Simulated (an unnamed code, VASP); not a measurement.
Two plane-wave programs on TiZn7F16

```
CELL_PARAMETERS angstrom
9.40760 0.00000 0.00000
4.70380 4.70380 0.00000
4.70380 0.00000 6.26720
ATOMIC_POSITIONS crystal
Ti 0.00000 0.00000 0.00000
Zn 0.25355 0.00000 0.49290
Zn 0.50000 0.00000 0.00000
Zn 0.74645 0.00000 0.50710
Zn 0.87326 0.50000 0.25348
Zn 0.12674 0.50000 0.74652
Zn 0.37413 0.50000 0.25175
Zn 0.62587 0.50000 0.74825
F 0.00000 0.30992 0.00000
F 0.24958 0.30277 0.50084
F 0.50000 0.30467 0.00000
F 0.75042 0.30277 0.49916
F 0.57378 0.80295 0.24654
F 0.82032 0.80295 0.75346
F 0.06836 0.79970 0.26388
F 0.33223 0.79970 0.73612
F 0.00000 0.69008 0.00000
F 0.24958 0.69723 0.50084
F 0.50000 0.69533 0.00000
F 0.75042 0.69723 0.49916
F 0.17968 0.19705 0.24654
F 0.42622 0.19705 0.75346
F 0.66777 0.20030 0.26388
F 0.93164 0.20030 0.73612
```

Alike in both runs: task single point; functional PBEsol; k mesh 4 × 4 × 4; occupations gaussian, width 0.05 eV; no spin polarisation.

```csv
,VASP,unnamed code
version,VASP 6.6.1,unnamed code
potentials or method,"VASP PAW PBE potentials, release 64 (Ti_sv, Zn, F)","scalar-relativistic, plane waves, PAW"
plane-wave cutoff (eV),520,420
valence electrons in the cell,208,208
```

The unnamed code gave:

- gap on the k mesh at the Fermi level (eV): none
- pressure (GPa): 2.6
- traceless stress, the component that is largest in VASP (GPa): 0.49
- rms of the force components (eV/Å): 0.319

What did VASP give for the same quantities?

gap on the k mesh at the Fermi level (eV): none; pressure (GPa): 3.1; traceless stress, the component that is largest in VASP (GPa): 0.66; rms of the force components (eV/Å): 0.326.

VASP's potentials were made for PBE, not for PBEsol. Atom by atom the forces differ by 0.009 eV/Å (rms over components). A gap of «none» marks a metal or a gap that the smearing closes.

Time and hardware:

- unnamed code: 12 s of wall time on 8 threads of an Intel Xeon Platinum 8259CL (Skylake/Cascade Lake), started by `dft run input.yaml --threads 8 --pin off --max-ram 16384MiB --backend cpu --events-out ev --progress --plain --runs-dir out`.

Each run was timed once on a shared host, so it is rough. A time includes anything else that the run computed. The unnamed code was a development build. These times show the scale of the cost.
